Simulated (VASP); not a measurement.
CaSe, 4 atoms in the cell. It takes space group P6_3/mmc (No. 194, hexagonal). The conventional cell has a = 5.131 Å, b = 5.131 Å, c = 5.833 Å, α = 90.00°, β = 90.00°, γ = 120.00°. Within 3.8 Å of Ca (site symmetry -6m2) lie 5 Se at 2.92 to 2.96 Å. Se (site symmetry -6m2) has 5 Ca at 2.92 to 2.96 Å within 3.8 Å.  This cell differs from its parent crystal: epitaxial xy strain +2.5%.

- Program: VASP 6.6.1
- Task: single point
- Functional: PBE
- Potentials or basis: VASP PAW PBE potentials, release 64 (Ca_sv, Se)
- Cutoff: 520 eV
- k mesh: 6 × 6 × 4
- Occupations: fermi-dirac, width 0.02 eV
- Spin: no spin polarisation
- Dipole correction: no
- Further INCAR settings: ALGO = Normal; EDIFF = 1e-06; NBANDS = 24

Potentials or basis: VASP PAW PBE potentials, release 64 (Ca_sv, Se).

Command:

```sh
$ cat potpaw_PBE.64/Ca_sv/POTCAR potpaw_PBE.64/Se/POTCAR > POTCAR
$ mpirun -np 1 vasp_std > vasp.out
```

Hardware: 1 thread of AMD EPYC 9R45 96-Core Processor (Zen 5) (shared host).

How long does it take, and how much memory?

It took 52 s on 1 thread of AMD EPYC 9R45 96-Core Processor (Zen 5) (shared host), peak memory 0.25 GiB. Counts: scf iterations 15, k points 21.
